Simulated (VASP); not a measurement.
# Rh (P6_3/mmc) in VASP: notebook, part 2 of 2

VASP 6.6.1. The steps go on from the part before.

## (4) Single point, r2SCAN (strain -0.015 along x and y, +0.015 along z)

File POSCAR:

```
Rh
1.0
    2.6900143566      0.0000000000      0.0000000000
   -1.3450071783      2.3296207694      0.0000000000
    0.0000000000      0.0000000000      4.4949163350
Rh
2
Direct
    0.6666666667      0.3333333333      0.7500000000
    0.3333333333      0.6666666667      0.2500000000
```

File INCAR.step1:

```
ALGO = Normal
EDIFF = 1E-4
ENCUT = 520
GGA = PE
ISMEAR = 0
LASPH = T
LCHARG = F
LREAL = F
LWAVE = T
NBANDS = 22
NELM = 80
PREC = Accurate
SIGMA = 0.15
```

File INCAR.step2:

```
ALGO = Normal
EDIFF = 1E-6
ENCUT = 520
ISIF = 2
ISMEAR = 0
ISTART = 1
LASPH = T
LCHARG = T
LELF = T
LMIXTAU = T
LREAL = F
LVHAR = T
LWAVE = F
METAGGA = R2SCAN
NBANDS = 22
NELM = 80
PREC = Accurate
SIGMA = 0.15
```

File KPOINTS:

```
k-points
0
Gamma
  18 18 12
```

Potentials or basis: VASP PAW PBE potentials, release 64 (Rh_pv).

Command:

```console
$ cat potpaw_PBE.64/Rh_pv/POTCAR > POTCAR
$ cp INCAR.step1 INCAR
$ mpirun -np 1 vasp_std > vasp.out
$ cp INCAR.step2 INCAR
$ mpirun -np 1 vasp_std > vasp.out
```

OUTCAR:

```text
EDIFF = 1E-6
   ENCUT = 520
   ISIF = 2
   ISMEAR = 0
   ISTART = 1
   LASPH = T
   LREAL = F
   METAGGA = R2SCAN
   NELM = 80
   PREC = Accurate

 ion  position               nearest neighbor table
   1  0.667  0.333  0.750-   2 2.73   2 2.73   2 2.73   2 2.73   2 2.73   2 2.73
   2  0.333  0.667  0.250-   1 2.73   1 2.73   1 2.73   1 2.73   1 2.73   1 2.73

  LATTYP: Found a hexagonal cell.
 ALAT       =     2.6900143566
 C/A-ratio  =     1.6709636973

  Lattice vectors:

 A1 = (   2.6900143566,   0.0000000000,   0.0000000000)
 A2 = (  -1.3450071783,   2.3296207694,   0.0000000000)
 A3 = (   0.0000000000,   0.0000000000,   4.4949163350)

Analysis of symmetry for initial positions (statically):
=====================================================================
 Subroutine PRICEL returns:
 Original cell was already a primitive cell.

 Routine SETGRP: Setting up the symmetry group for a
 hexagonal supercell.

 Subroutine GETGRP returns: Found 24 space group operations
 (whereof 12 operations were pure point group operations)
 out of a pool of 24 trial point group operations.
[... 162 lines left out ...]
  free energy    TOTEN  =       -48.17498014 eV

  energy without entropy =      -48.13794680  energy(sigma->0) =      -48.15646347

 E-fermi :  11.3685     XC(G=0): -15.0250

 val. band max:       11.3657860530   @ k =   0.3889   0.1667   0.1667
 cond. band min:      11.3806126509   @ k =   0.3889   0.1667   0.2500
 fundamental gap:      0.0148265978
 Fermi energy:        11.3684646401

 k-point     1 :       0.0000    0.0000    0.0000
  band No.  band energies     occupation
      1     -37.1173      2.00000
      2     -36.5083      2.00000
      3     -36.5083      2.00000
      4     -36.4350      2.00000
      5     -36.4201      2.00000
      6     -36.4201      2.00000
[... 589 lines left out ...]
     21      24.1562      0.00000
     22      26.6113      0.00000

 [... further k-points ...]

------------------------ aborting loop because EDIFF is reached ----------------------------------------

  FORCE on cell =-STRESS in cart. coord.  units (eV):
  Direction    XX          YY          ZZ          XY          YZ          ZX
  --------------------------------------------------------------------------------------
  -------------------------------------------------------------------------------------
  Total       -0.3125200     -0.3125200     -1.8351185      0.0000000      0.0000000      0.0000000
  in kB      -17.7757100    -17.7757100   -104.3790325      0.0000000      0.0000000      0.0000000
  external PRESSURE =     -46.6434842 kB  Pullay stress =       0.0000000 kB

 VOLUME and BASIS-vectors are now :
 -----------------------------------------------------------------------------
  energy-cutoff  :      520.00
  volume of cell :       28.17
      direct lattice vectors                 reciprocal lattice vectors
     2.690014357  0.000000000  0.000000000     0.371745228  0.214627207  0.000000000
    -1.345007178  2.329620769  0.000000000     0.000000000  0.429254415  0.000000000
     0.000000000  0.000000000  4.494916335     0.000000000  0.000000000  0.222473551

 POSITION                                       TOTAL-FORCE (eV/Angst)
 -----------------------------------------------------------------------------------
      1.34501      0.77654      3.37119        -0.000000      0.000000      0.000000
     -0.00000      1.55308      1.12373         0.000000     -0.000000      0.000000
 -----------------------------------------------------------------------------------
    total drift:                                0.000000     -0.000000      0.000000

  FREE ENERGIE OF THE ION-ELECTRON SYSTEM (eV)
  ---------------------------------------------------
  free  energy   TOTEN  =       -48.1749801363 eV

  energy  without entropy=      -48.1379468030  energy(sigma->0) =      -48.15646347
```

OUTCAR.step1:

```text
EDIFF = 1E-4
   ENCUT = 520
   GGA = PE
   ISMEAR = 0
   LASPH = T
[... 824 lines left out ...]
 -----------------------------------------------------------------------------------
      1.34501      0.77654      3.37119        -0.000000      0.000000      0.000000
     -0.00000      1.55308      1.12373         0.000000      0.000000      0.000000
 -----------------------------------------------------------------------------------
    total drift:                                0.000000     -0.000000      0.000000

  FREE ENERGIE OF THE ION-ELECTRON SYSTEM (eV)
  ---------------------------------------------------
  free  energy   TOTEN  =       -14.4418827744 eV

  energy  without entropy=      -14.4035959412  energy(sigma->0) =      -14.42273936
```

OSZICAR.step1:

```text
N       E                     dE             d eps       ncg     rms          rms(c)
DAV:   1     0.328386646038E+03    0.32839E+03   -0.19053E+04 11436   0.158E+03
DAV:   2    -0.815708484121E+01   -0.33654E+03   -0.32470E+03 11866   0.473E+02
DAV:   3    -0.153678386247E+02   -0.72108E+01   -0.71680E+01 13280   0.780E+01
DAV:   4    -0.154159193778E+02   -0.48081E-01   -0.48076E-01 12900   0.643E+00
DAV:   5    -0.154166573938E+02   -0.73802E-03   -0.73801E-03 13274   0.821E-01    0.137E+01
DAV:   6    -0.144767393027E+02    0.93992E+00   -0.22024E+00 12524   0.158E+01    0.474E+00
DAV:   7    -0.144477112979E+02    0.29028E-01   -0.43606E-02 13100   0.185E+00    0.219E+00
DAV:   8    -0.144422531762E+02    0.54581E-02   -0.81654E-03 12188   0.102E+00    0.354E-01
DAV:   9    -0.144418785532E+02    0.37462E-03   -0.32646E-04 12038   0.213E-01    0.188E-02
DAV:  10    -0.144418827744E+02   -0.42212E-05   -0.89748E-06  6244   0.298E-02
   1 F= -.14441883E+02 E0= -.14422739E+02  d E =-.382868E-01
```

Run time: 7.1 min. Hardware: 1 thread of Intel Xeon 6975P-C (Granite Rapids), shared host; peak memory 0.24 GiB.

What came out:

| Quantity | Value |
| --- | --- |
| Free energy | -48.1750 eV |
| Pressure | -4.7 GPa |
| Band gap on the k mesh | zero (bands 15 and 16 overlap by 2.51 eV) |

Levels at points of the mesh, in eV from the Fermi level:
```
           k point  band 12  band 13  band 14  band 15  band 16  band 17  band 18  band 19
(0.00, 0.00, 0.00)    -2.55    -2.55    -1.68    -1.68     0.16     0.16     0.61     8.37
(0.50, 0.00, 0.00)    -2.32    -1.96     0.53     0.60     0.85     3.23     5.43    10.69
(0.00, 0.00, 0.50)    -3.06    -3.06    -3.06    -0.42    -0.42    -0.42    -0.42    15.03
(0.50, 0.00, 0.50)    -1.54    -0.24    -0.24     0.75     0.75     2.89     2.89     9.70
```

Caveat: the cell differs from its parent crystal (strain -0.015 along x and y, +0.015 along z); the stress differs along the axes, from -10 to -2 GPa; the PAW data sets were made with another functional, which shifts forces and pressure a little.

## (5) Single point, r2SCAN (strain -0.015 along x and y, +0.030 along z)

Edit POSCAR of step 4 so:

```diff
@@ -4,3 +4,3 @@
    -1.3450071783      2.3296207694      0.0000000000
-    0.0000000000      0.0000000000      4.4949163350
+    0.0000000000      0.0000000000      4.5613436700
 Rh
```

File INCAR.step1:

```
PREC = Accurate ; ENCUT = 520
ISMEAR = 0 ; SIGMA = 0.15
LREAL = False ; LASPH = True
NELM = 60 ; NBANDS = 22
GGA = PE ; ALGO = Normal
EDIFF = 1E-4 ; LWAVE = True
LCHARG = False
```

File INCAR.step2:

```
PREC = Accurate ; ENCUT = 520
EDIFF = 1E-6 ; ISMEAR = 0
SIGMA = 0.15 ; LREAL = False
LASPH = True ; NELM = 60
ALGO = Normal ; ISIF = 2
LWAVE = False ; LCHARG = True
METAGGA = R2SCAN ; LMIXTAU = True
LELF = True ; LVHAR = True
NBANDS = 22 ; ISTART = 1
```

File KPOINTS:

```
regular mesh
0
Gamma
  18 18 12
```

Potentials or basis: VASP PAW PBE potentials, release 64 (Rh_pv).

Command:

```console
$ cat potpaw_PBE.64/Rh_pv/POTCAR > POTCAR
$ cp INCAR.step1 INCAR
$ mpirun -np 1 vasp_std > vasp.out
$ cp INCAR.step2 INCAR
$ mpirun -np 1 vasp_std > vasp.out
```

OUTCAR:

```text
PREC = Accurate
   ENCUT = 520
   EDIFF = 1E-6
   ISMEAR = 0
   LREAL = False
   LASPH = True
   NELM = 60
   ISIF = 2
   METAGGA = R2SCAN
   ISTART = 1

 ion  position               nearest neighbor table
   1  0.667  0.333  0.750-   2 2.76   2 2.76   2 2.76   2 2.76   2 2.76   2 2.76
   2  0.333  0.667  0.250-   1 2.76   1 2.76   1 2.76   1 2.76   1 2.76   1 2.76

  LATTYP: Found a hexagonal cell.
 ALAT       =     2.6900143566
 C/A-ratio  =     1.6956577421

  Lattice vectors:

[... 790 lines left out ...]
------------------------ aborting loop because EDIFF is reached ----------------------------------------

  FORCE on cell =-STRESS in cart. coord.  units (eV):
  Direction    XX          YY          ZZ          XY          YZ          ZX
  --------------------------------------------------------------------------------------
  -------------------------------------------------------------------------------------
  Total       -0.7418464     -0.7418464     -2.7659106     -0.0000000      0.0000000      0.0000000
  in kB      -41.5807150    -41.5807150   -155.0301247     -0.0000000      0.0000000      0.0000000
  external PRESSURE =     -79.3971849 kB  Pullay stress =       0.0000000 kB

 VOLUME and BASIS-vectors are now :
 -----------------------------------------------------------------------------
  energy-cutoff  :      520.00
  volume of cell :       28.58
      direct lattice vectors                 reciprocal lattice vectors
     2.690014357  0.000000000  0.000000000     0.371745228  0.214627207  0.000000000
    -1.345007178  2.329620769  0.000000000     0.000000000  0.429254415  0.000000000
     0.000000000  0.000000000  4.561343670     0.000000000  0.000000000  0.219233645

 POSITION                                       TOTAL-FORCE (eV/Angst)
 -----------------------------------------------------------------------------------
      1.34501      0.77654      3.42101         0.000000     -0.000000      0.000000
     -0.00000      1.55308      1.14034        -0.000000      0.000000      0.000000
 -----------------------------------------------------------------------------------
    total drift:                                0.000000     -0.000000      0.000000

  FREE ENERGIE OF THE ION-ELECTRON SYSTEM (eV)
  ---------------------------------------------------
  free  energy   TOTEN  =       -48.1413642164 eV

  energy  without entropy=      -48.1036688140  energy(sigma->0) =      -48.12251652
```

OUTCAR.step1:

```text
PREC = Accurate
   ENCUT = 520
   ISMEAR = 0
   LREAL = False
   LASPH = True
[... 825 lines left out ...]
      1.34501      0.77654      3.42101        -0.000000      0.000000      0.000000
     -0.00000      1.55308      1.14034         0.000000     -0.000000      0.000000
 -----------------------------------------------------------------------------------
    total drift:                                0.000000     -0.000000      0.000000

  FREE ENERGIE OF THE ION-ELECTRON SYSTEM (eV)
  ---------------------------------------------------
  free  energy   TOTEN  =       -14.4211932958 eV

  energy  without entropy=      -14.3822195692  energy(sigma->0) =      -14.40170643
```

It took 7 min on 1 thread of Intel Xeon 6975P-C (Granite Rapids), shared host; peak memory 0.24 GiB.

Results:

| Property | Result |
| --- | --- |
| Free energy | -48.1414 eV |
| Pressure | -7.9 GPa |
| Band gap on the k mesh | zero (bands 15 and 16 overlap by 2.50 eV) |

Stress tensor (GPa, compression positive):
```
 -4.16   0.00   0.00
  0.00  -4.16   0.00
  0.00   0.00 -15.50
```

Levels at points of the mesh, in eV from the Fermi level:
| k point | band 11 | band 12 | band 13 | band 14 | band 15 | band 16 | band 17 | band 18 | band 19 | band 20 |
| --- | --- | --- | --- | --- | --- | --- | --- | --- | --- | --- |
| (0.00, 0.00, 0.00) | -2.93 | -2.51 | -2.51 | -1.53 | -1.53 | 0.18 | 0.18 | 0.51 | 8.02 | 16.99 |
| (0.50, 0.00, 0.00) | -2.83 | -2.29 | -1.84 | 0.48 | 0.66 | 0.89 | 3.23 | 5.41 | 10.57 | 10.66 |
| (0.00, 0.00, 0.50) | -2.96 | -2.96 | -2.96 | -2.96 | -0.38 | -0.38 | -0.38 | -0.38 | 14.67 | 14.67 |
| (0.50, 0.00, 0.50) | -1.45 | -1.45 | -0.21 | -0.21 | 0.80 | 0.80 | 2.89 | 2.89 | 9.61 | 9.61 |

Caveat: the cell differs from its parent crystal (strain -0.015 along x and y, +0.030 along z); the stress differs along the axes, from -16 to -4 GPa; the PAW data sets were made with another functional, which shifts forces and pressure a little.

## (6) Overview

| cell | gap on the mesh (eV) | pressure (GPa) |
| --- | --- | --- |
| a = 2.690, b = 2.690, c = 4.428 Å, angles 90.0, 90.0, 120.0°, 2 atoms | none | -0.9 |
| a = 2.731, b = 2.731, c = 4.362 Å, angles 90.0, 90.0, 120.0°, 2 atoms | none | -4.9 |
| a = 2.690, b = 2.690, c = 4.495 Å, angles 90.0, 90.0, 120.0°, 2 atoms | none | -4.7 |
| a = 2.690, b = 2.690, c = 4.561 Å, angles 90.0, 90.0, 120.0°, 2 atoms | none | -7.9 |

Alike in all rows: task single point; level r2SCAN; potentials or basis VASP PAW PBE potentials, release 64 (Rh_pv); no spin polarisation; k mesh 18 × 18 × 12; cutoff (eV) 520; smearing gaussian 0.15 eV.

Caveats: the PAW data sets were made with another functional, which shifts forces and pressure a little; the stress differs along the axes, from -5 to 1 GPa (at least some runs); the cell stands under tension (at least some runs); the stress differs along the axes, from -10 to -2 GPa (at least some runs); the stress differs along the axes, from -16 to -4 GPa (at least some runs).

Total energies depend on the potentials used, so only differences within one code and one set of settings carry meaning.
